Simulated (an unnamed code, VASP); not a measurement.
**Co in VASP and in the unnamed code**

```
CELL_PARAMETERS angstrom
2.49371 0.00000 0.00000
-1.24686 2.15962 0.00000
0.00000 0.00000 4.03009
ATOMIC_POSITIONS crystal
Co 0.33333 0.66667 0.25000
Co 0.66667 0.33333 0.75000
```

Alike in both runs: task electric field gradients; functional PBE; k mesh 20 × 20 × 12; occupations gaussian, width 0.05 eV; collinear spin.

|  | VASP | unnamed code |
| --- | --- | --- |
| version | VASP 6.6.1 | unnamed code |
| potentials or method | VASP PAW PBE potentials, release 64 (Co) | scalar-relativistic, plane waves, PAW |
| plane-wave cutoff (eV) | 520 | 420 |
| valence electrons in the cell | 18 | 34 |

|  | VASP | unnamed code | unnamed code less VASP |
| --- | --- | --- | --- |
| gap on the k mesh at the Fermi level (eV) | none | none | - |
| pressure (GPa) | -0.7 | 0.0 | +0.72 |
| traceless stress, the component that is largest in VASP (GPa) | -0.12 | -0.02 | +0.108 |
| net moment per atom (μB) | 1.60 | 1.60 | +0.007 |
| size of the moment on the site where the two differ most (μB) | 1.62 | 1.68 | +0.063 |
| size of Vzz on the site where it differs most (V/Å²) | 3.9 | 3.2 | -0.68 |

Site moments also hang on the region over which each program counts them. A gap of «none» marks a metal or a gap that the smearing closes. VASP's potentials hold 18 valence electrons a cell and the unnamed code's 34, so a difference there can come from the potentials and not from the codes. The unnamed code's warnings: stability check not made.

Cost of the runs:

- unnamed code: 17 s of wall time on 1 thread of an Intel Xeon Platinum 8488C (Sapphire Rapids), started by `dft run input.yaml --threads 1 --pin off --max-ram 2560MiB --backend cpu --events-out ev --progress --plain --runs-dir out`.

Each run was timed once on a host shared with other jobs, which can slow it. A run may also have computed things that aren't shown. The unnamed code was a development build. These times show the scale of the cost.
